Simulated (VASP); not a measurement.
# Li (P6_3/mmc) in VASP: a series of runs

The runs below take Li through single point, relaxation of cell and atoms, with PBEsol.

Program: VASP 6.6.1. These are calculated values, not measurements. Logs are shortened: lines on timing, memory, paths and dates and some standing lists are left out, and cuts for length are marked.

## Step 1: The cell of the first run

It takes space group P6_3/mmc (No. 194, hexagonal). The conventional cell has a = 2.717 Å, b = 2.717 Å, c = 4.298 Å, α = 90.00°, β = 90.00°, γ = 120.00°. Li (site symmetry -6m2) has 12 Li at 2.66 to 2.72 Å within 3.5 Å.

This isn't the form of Li at room conditions, which is bcc.

## Step 2: Single point, PBEsol

File INCAR:

```
SYSTEM = Li
  ALGO = Normal
  EDIFF = 1E-6
  ENCUT = 750
  GGA = PS
  GGA_COMPAT = .False.
  ISIF = 2
  ISMEAR = -1
  LASPH = .True.
  LCHARG = .False.
  LREAL = .False.
  LWAVE = .False.
  NBANDS = 10
  NELM = 120
  PREC = Accurate
  SIGMA = 0.1
```

File KPOINTS:

```
k-points
0
Gamma
  8 8 5
  0 0 0
```

File POSCAR:

```
Li
1.0
    2.7169423605      0.0000000000      0.0000000000
   -1.3584711802      2.3529411048      0.0000000000
    0.0000000000      0.0000000000      4.2975210336
Li
2
Direct
    0.3333333333      0.6666666667      0.2500000000
    0.6666666667      0.3333333333      0.7500000000
```

Potentials or basis: VASP PAW PBE potentials, release 64 (Li_sv).

Command:

```sh
cat potpaw_PBE.64/Li_sv/POTCAR > POTCAR
mpirun -np 1 vasp_std > vasp.out
```

OUTCAR:

```text
SYSTEM = Li
   EDIFF = 1E-6
   ENCUT = 750
   GGA = PS
   ISIF = 2
   ISMEAR = -1
   LASPH = .True.
   LREAL = .False.
   NELM = 120
   PREC = Accurate

 ion  position               nearest neighbor table
   1  0.333  0.667  0.250-
   2  0.667  0.333  0.750-

  LATTYP: Found a hexagonal cell.
 ALAT       =     2.7169423605
 C/A-ratio  =     1.5817490632

  Lattice vectors:

 A1 = (   2.7169423605,   0.0000000000,   0.0000000000)
 A2 = (  -1.3584711802,   2.3529411048,   0.0000000000)
 A3 = (   0.0000000000,   0.0000000000,   4.2975210336)

Analysis of symmetry for initial positions (statically):
=====================================================================
 Subroutine PRICEL returns:
 Original cell was already a primitive cell.

 Routine SETGRP: Setting up the symmetry group for a
 hexagonal supercell.

 Subroutine GETGRP returns: Found 24 space group operations
 (whereof 12 operations were pure point group operations)
 out of a pool of 24 trial point group operations.

The static configuration has the point symmetry D_3d.
 The point group associated with its full space group is D_6h.

Analysis of symmetry for dynamics (positions and initial velocities):
=====================================================================
 Subroutine PRICEL returns:
 Original cell was already a primitive cell.

 Routine SETGRP: Setting up the symmetry group for a
 hexagonal supercell.

 Subroutine GETGRP returns: Found 24 space group operations
 (whereof 12 operations were pure point group operations)
 out of a pool of 24 trial point group operations.

The dynamic configuration has the point symmetry D_3d.
 The point group associated with its full space group is D_6h.

 Subroutine INISYM returns: Found 24 space group operations
 (whereof 12 operations are pure point group operations),
 and found     1 'primitive' translations

----------------------------------------------------------------------------------------

                                     Primitive cell

  volume of cell :      27.4732

  direct lattice vectors                    reciprocal lattice vectors
     2.716942361  0.000000000  0.000000000     0.368060808  0.212500006  0.000000000
    -1.358471180  2.352941105  0.000000000     0.000000000  0.425000013  0.000000000
     0.000000000  0.000000000  4.297521034     0.000000000  0.000000000  0.232692288

[... 86 lines left out ...]
   NSW    =      0    number of steps for IOM
   IBRION =     -1    ionic relax: 0-MD 1-quasi-New 2-CG
   NFREE  =      0    steps in history (QN), initial steepest desc. (CG)
   ISIF   =      2    stress and relaxation
   ISYM   =      2    0-nonsym 1-usesym 2-fastsym
   POTIM  = 0.5000    time-step for ionic-motion
   TEBEG  =    0.0;   TEEND  =   0.0 temperature during run
   PSTRESS=    0.0 pullay stress
   NELECT =       6.0000    total number of electrons
   NUPDOWN=      -1.0000    fix difference up-down
   EMIN   =  10.00;   EMAX   =-10.00  energy-range for DOS
   EFERMI =   0.00;   METHOD = LEGACY
   ISMEAR =    -1;   SIGMA  =   0.10  broadening in eV -4-tet -1-fermi 0-gaus
   EFERMI_NEDOS =   21; number of points for ismear=-14 and -15
   IALGO  =     38    algorithm
   IMIX   =      4    mixing-type and parameters
     AMIX     =   0.40;   BMIX     =  1.00
     AMIX_MAG =   1.60;   BMIX_MAG =  1.00
  volume/ion in A,a.u.               =      13.74        92.70
  Fermi-wavevector in a.u.,A,eV,Ry     =   0.985876  1.863035 13.224190  0.971951
  Thomas-Fermi vector in A             =   2.117215
   LORBIT       =      0    0 simple, 1 ext, 2 COOP (PROOUT), +10 PAW based schemes
   GGA     = PS    functional components
   LHFCALC =     F    Hartree Fock is set to
   AEXX    =    0.0000 exact exchange contribution
   IVDW    =     0    specifies the selected vdW correction
   LEPSILON=     F    determine dielectric tensor
   LRPA    =     F    only Hartree local field effects (RPA)
 non-spin polarized calculation
  energy-cutoff  :      750.00
  volume of cell :       27.47
 maximum number of plane-waves:      1304
   NGX = 13   NGY = 13   NGZ = 19

 number of electron       6.0000006 magnetization

 Free energy of the ion-electron system (eV)
  ---------------------------------------------------
  ext. energy  EPLUGINS =         0.00000000
  ---------------------------------------------------
  free energy    TOTEN  =        -3.63774345 eV

  energy without entropy =       -3.61117467  energy(sigma->0) =       -3.62445906

 E-fermi :   1.8786     XC(G=0):  -8.0417

 val. band max:        1.7750749165   @ k =   0.2500   0.1250   0.4000
 cond. band min:       1.9223460105   @ k =   0.0000   0.0000   0.0000
 fundamental gap:      0.1472710940
 Fermi energy:         1.8785521546

 k-point     1 :       0.0000    0.0000    0.0000
  band No.  band energies     occupation
      1     -43.4382      2.00000
      2     -43.3475      2.00000
      3      -2.0839      2.00000
      4       1.9223      0.78446
      5       6.6407      0.00000
      6      17.6580      0.00000
      7      17.6580      0.00000
      8      19.4935      0.00000
      9      19.4935      0.00000
     10      21.5383      0.00000
[... 287 lines left out ...]
 k-point    24 :       0.3750    0.0000    0.4000
  band No.  band energies     occupation
      1     -43.3582      2.00000
      2     -43.3449      2.00000
      3       1.1614      1.99846
      4       2.2010      0.07652
      5       7.8872      0.00000
      6       9.0559      0.00000
      7      14.0433      0.00000
      8      14.0798      0.00000
      9      15.5289      0.00000
     10      17.1539      0.00000

 [... further k-points ...]

------------------------ aborting loop because EDIFF is reached ----------------------------------------

  FORCE on cell =-STRESS in cart. coord.  units (eV):
  Direction    XX          YY          ZZ          XY          YZ          ZX
  --------------------------------------------------------------------------------------
  -------------------------------------------------------------------------------------
  Total        1.6795348      1.6795348      1.6715182      0.0000000     -0.0000000      0.0000000
  in kB       97.9467623     97.9467623     97.4792531      0.0000000     -0.0000000      0.0000000
  external PRESSURE =      97.7909259 kB  Pullay stress =       0.0000000 kB

 VOLUME and BASIS-vectors are now :
 -----------------------------------------------------------------------------
  energy-cutoff  :      750.00
  volume of cell :       27.47
      direct lattice vectors                 reciprocal lattice vectors
     2.716942361  0.000000000  0.000000000     0.368060808  0.212500006  0.000000000
    -1.358471180  2.352941105  0.000000000     0.000000000  0.425000013  0.000000000
     0.000000000  0.000000000  4.297521034     0.000000000  0.000000000  0.232692288

 POSITION                                       TOTAL-FORCE (eV/Angst)
 -----------------------------------------------------------------------------------
     -0.00000      1.56863      1.07438        -0.000000     -0.000000      0.000000
      1.35847      0.78431      3.22314         0.000000      0.000000      0.000000
 -----------------------------------------------------------------------------------
    total drift:                               -0.000000      0.000000     -0.000000

  FREE ENERGIE OF THE ION-ELECTRON SYSTEM (eV)
  ---------------------------------------------------
  free  energy   TOTEN  =        -3.6377434456 eV

  energy  without entropy=       -3.6111746717  energy(sigma->0) =       -3.62445906
```

OSZICAR:

```text
N       E                     dE             d eps       ncg     rms          rms(c)
DAV:   1     0.197008810768E+02    0.19701E+02   -0.37694E+03   608   0.762E+02
DAV:   2    -0.196925995793E+01   -0.21670E+02   -0.20885E+02   802   0.126E+02
DAV:   3    -0.353081469265E+01   -0.15616E+01   -0.15503E+01   888   0.314E+01
DAV:   4    -0.362977268795E+01   -0.98958E-01   -0.98612E-01   846   0.489E+00
DAV:   5    -0.363014368696E+01   -0.37100E-03   -0.37099E-03   756   0.434E-01    0.455E-01
DAV:   6    -0.363385625932E+01   -0.37126E-02   -0.33827E-03   728   0.329E-01    0.301E-01
DAV:   7    -0.363767140597E+01   -0.38151E-02   -0.10309E-02   662   0.584E-01    0.697E-02
DAV:   8    -0.363774316158E+01   -0.71756E-04   -0.70152E-04   806   0.207E-01    0.114E-02
DAV:   9    -0.363774561650E+01   -0.24549E-05   -0.23585E-05   792   0.479E-02    0.230E-03
DAV:  10    -0.363774369431E+01    0.19222E-05   -0.76962E-07   688   0.780E-03    0.277E-03
DAV:  11    -0.363774344560E+01    0.24872E-06   -0.16892E-07   476   0.415E-03
   1 F= -.36377434E+01 E0= -.36244591E+01  d E =-.265688E-01
```

stdout:

```text
POSCAR found type information on POSCAR Li
 POSCAR found :  1 types and       2 ions
 scaLAPACK will be used
 -----------------------------------------------------------------------------
|                                                                             |
|                                                                             |
|     You enforced a specific xc type in the INCAR file but a different       |
|     I HOPE YOU KNOW WHAT YOU ARE DOING!                                     |
|                                                                             |
 -----------------------------------------------------------------------------

 LDA part: xc-table for (Slater+PW92), standard interpolation
 POSCAR, INCAR and KPOINTS ok, starting setup
 FFT: planning ... GRIDC
 FFT: planning ... GRID_SOFT
 FFT: planning ... GRID
 WAVECAR not read
 entering main loop
```

It took 9.6 s on 1 thread of Intel Xeon (Emerald Rapids), shared host; peak memory 0.15 GiB.

What came out:

```yaml
Free_energy: -3.6377 eV
Pressure: 9.8 GPa
Band_gap_on_the_k_mesh: zero (bands 3 and 4 overlap by 3.74 eV)
```

Caveat: the cell stands under pressure; the PAW data sets were made with another functional, which shifts forces and pressure a little.

## Step 3: Relaxation of cell and atoms, PBEsol, target pressure 10 GPa, at which the enthalpy is minimised

This run uses another cell than the first one, of 21.34 Å³/atom.

File INCAR:

```
PREC = Accurate ; ENCUT = 750
EDIFF = 1E-7 ; ISMEAR = -1
SIGMA = 0.1 ; LREAL = False
LASPH = True ; NELM = 120
ALGO = Normal ; ISIF = 3
LWAVE = False ; LCHARG = False
GGA = PS ; IBRION = 2
NSW = 80 ; EDIFFG = -0.02
PSTRESS = 100.0 ; GGA_COMPAT = False
NELMIN = 4
```

File KPOINTS:

```
regular mesh
0
Gamma
  8 8 5
```

File POSCAR:

```
Li
1.0
    3.1110000000      0.0000000000      0.0000000000
   -1.5555000000      2.6942100000      0.0000000000
    0.0000000000      0.0000000000      5.0930000000
Li
2
Direct
    0.3333333333      0.6666666667      0.2500000000
    0.6666666667      0.3333333333      0.7500000000
```

Potentials or basis: VASP PAW PBE potentials, release 64 (Li_sv).

Command:

```sh
cat potpaw_PBE.64/Li_sv/POTCAR > POTCAR
mpirun -np 1 vasp_std > vasp.out
```

Run time: 50 s. Hardware: 1 thread of Intel Xeon 8481C, shared host; peak memory 0.18 GiB.

The run converged. Its results:

```
Free energy                                                : -3.6458 eV
Relaxed volume                                             : 13.76 Å³/atom
Relaxed cell                                               : a = 2.716 Å, b = 2.716 Å, c = 4.306 Å, α = 90.00°, β = 90.00°, γ = 120.00°
Space group after relaxing (to 0.1 Å)                      : P6_3/mmc (No. 194)
Energy change on relaxing (the run minimises the enthalpy) : +146.9 meV/atom
Ionic steps                                                : 7
Pressure after relaxing                                    : 9.9 GPa
Band gap on the k mesh                                     : zero (bands 3 and 4 overlap by 3.76 eV)
```

Stress tensor (GPa, compression positive):
```
9.97 0.00 0.00
0.00 9.97 0.00
0.00 0.00 9.81
```

Step by step:
```csv
step,energy change (eV),largest force (eV/Å),pressure (GPa),volume (Å³)
1,0.0000,0.0000,-0.75,42.69
2,0.0406,0.0000,2.87,34.44
3,0.1940,0.0000,7.37,29.41
4,0.3114,0.0000,10.33,27.26
5,0.2947,0.0000,9.92,27.53
6,0.2941,0.0000,9.91,27.52
7,0.2938,0.0000,9.91,27.51
```

Final structure:
```xyz
2
Lattice="2.7161 0.0000 0.0000 -1.3581 2.3522 0.0000 0.0000 0.0000 4.3060" Properties=species:S:1:pos:R:3 pbc="T T T"
Li    0.0000    1.5682    1.0765
Li    1.3581    0.7841    3.2295
```

Levels at points of the mesh, in eV from the Fermi level:
| k point | band 1 | band 2 | band 3 | band 4 | band 5 | band 6 | band 7 |
| --- | --- | --- | --- | --- | --- | --- | --- |
| (0.00, 0.00, 0.00) | -45.32 | -45.23 | -3.97 | 0.03 | 4.73 | 15.80 | 15.80 |
| (0.50, 0.00, 0.00) | -45.24 | -45.21 | -0.28 | 1.52 | 6.03 | 7.45 | 8.75 |

Caveat: the cell is relaxed towards a set pressure, so the run minimises the enthalpy, not the energy; the volume moved by over 15 % at a fixed basis, so the end points are rough; the PAW data sets were made with another functional, which shifts forces and pressure a little.

## Step 4: Single point, PBEsol

File INCAR:

```
SYSTEM = Li
ALGO = Normal ; EDIFF = 1E-6
ENCUT = 750 ; GGA = PS
GGA_COMPAT = .FALSE. ; ISIF = 2
ISMEAR = -1 ; LASPH = .TRUE.
LCHARG = .FALSE. ; LREAL = .FALSE.
LWAVE = .FALSE. ; NBANDS = 14
NELM = 120 ; PREC = Accurate
SIGMA = 0.1
```

File KPOINTS:

```
k-points
0
G
  8 8 3
  0 0 0
```

File POSCAR:

```
Li
1.0
    2.5526350018     -0.0000024284      0.0000000000
   -1.2763153978      2.2106479724      0.0000000000
    0.0000000000      0.0000000000      8.1108372242
Li
4
Direct
    0.0000000000      0.0000000000      0.0000000000
    0.3333333333      0.6666666667      0.2500000000
    0.0000000000      0.0000000000      0.5000000000
    0.6666666667      0.3333333333      0.7500000000
```

Command:

```sh
cat potpaw_PBE.64/Li_sv/POTCAR > POTCAR
mpirun -np 1 vasp_std > vasp.out
```

Wall time 20 s (1 thread of AMD EPYC (Zen 3), shared host); peak memory 0.15 GiB.

Results (log left out):

```
Free energy            : -6.4695 eV
Pressure               : 19.7 GPa
Band gap on the k mesh : zero (bands 6 and 7 overlap by 4.53 eV)
```

Levels at points of the mesh, in eV from the Fermi level:
```csv
k point,band 4,band 5,band 6,band 7,band 8,band 9
"(0.00, 0.00, 0.00)",-44.92,-4.00,-2.71,-2.70,-0.03,5.74
"(0.50, 0.00, 0.00)",-44.89,-0.32,0.74,0.75,1.94,5.69
```

Caveat: the cell stands under pressure; the PAW data sets were made with another functional, which shifts forces and pressure a little.

## Step 5: Single point, PBEsol

File INCAR:

```
PREC = Accurate
ENCUT = 750
EDIFF = 1E-6
ISMEAR = -1
SIGMA = 0.1
LREAL = F
LASPH = T
NELM = 120
ALGO = Normal
ISIF = 2
LWAVE = F
LCHARG = T
GGA = PS
LELF = T
LVHAR = T
NBANDS = 14
GGA_COMPAT = F
```

File KPOINTS:

```
Automatic mesh
0
Gamma
  8 8 3
```

File POSCAR:

```
Li
1.0
    3.0833087813     -0.0000029333      0.0000000000
   -1.5416518504      2.6702251990      0.0000000000
    0.0000000000      0.0000000000      9.8156774578
Li
4
Direct
    0.0000000000      0.0000000000      0.0000000000
    0.3333333333      0.6666666667      0.2500000000
    0.0000000000      0.0000000000      0.5000000000
    0.6666666667      0.3333333333      0.7500000000
```

Command:

```sh
cat potpaw_PBE.64/Li_sv/POTCAR > POTCAR
mpirun -np 1 vasp_std > vasp.out
```

Run time: 42 s. Hardware: 1 thread of AMD EPYC (Zen 3), shared host; peak memory 0.21 GiB.

The run converged. Its results:

```
Free energy            : -7.9038 eV
Pressure               : -0.1 GPa
Band gap on the k mesh : zero (bands 6 and 7 overlap by 3.67 eV)
```

Levels at points of the mesh, in eV from the Fermi level:
| k point | band 2 | band 3 | band 4 | band 5 | band 6 | band 7 | band 8 | band 9 | band 10 | band 11 |
| --- | --- | --- | --- | --- | --- | --- | --- | --- | --- | --- |
| (0.00, 0.00, 0.00) | -45.85 | -45.85 | -45.83 | -3.53 | -2.37 | -2.37 | 0.17 | 3.18 | 8.44 | 8.45 |
| (0.50, 0.00, 0.00) | -45.83 | -45.83 | -45.83 | -0.06 | 0.49 | 0.71 | 1.28 | 3.36 | 3.40 | 5.05 |

Caveat: the PAW data sets were made with another functional, which shifts forces and pressure a little.

## Step 6: Overview

```tsv
task	cell	k mesh	gap on the mesh (eV)	pressure (GPa)
single point	a = 2.717, b = 2.717, c = 4.298 Å, angles 90.0, 90.0, 120.0°, 2 atoms, atomic positions A	8 × 8 × 5	none	9.8
relaxation of cell and atoms	relaxed to 10 GPa from a = 3.111, b = 3.111, c = 5.093 Å, angles 90.0, 90.0, 120.0°, 2 atoms, atomic positions A	8 × 8 × 5	none	9.9
single point	a = 2.553, b = 2.553, c = 8.111 Å, angles 90.0, 90.0, 120.0°, 4 atoms, atomic positions B	8 × 8 × 3	none	19.7
single point	a = 3.083, b = 3.083, c = 9.816 Å, angles 90.0, 90.0, 120.0°, 4 atoms, atomic positions B	8 × 8 × 3	none	-0.1
```

Alike in all rows: level PBEsol; potentials or basis VASP PAW PBE potentials, release 64 (Li_sv); no spin polarisation; cutoff (eV) 750; smearing fermi-dirac 0.1 eV.

Caveats: the PAW data sets were made with another functional, which shifts forces and pressure a little; the cell stands under pressure (at least some runs); the cell is relaxed towards a set pressure, so the run minimises the enthalpy, not the energy (at least some runs); the volume moved by over 15 % at a fixed basis, so the end points are rough (at least some runs).

Total energies depend on the potentials used, so only differences within one code and one set of settings carry meaning.

The gap in the log of VASP goes by the Fermi energy; the results here count the filled bands.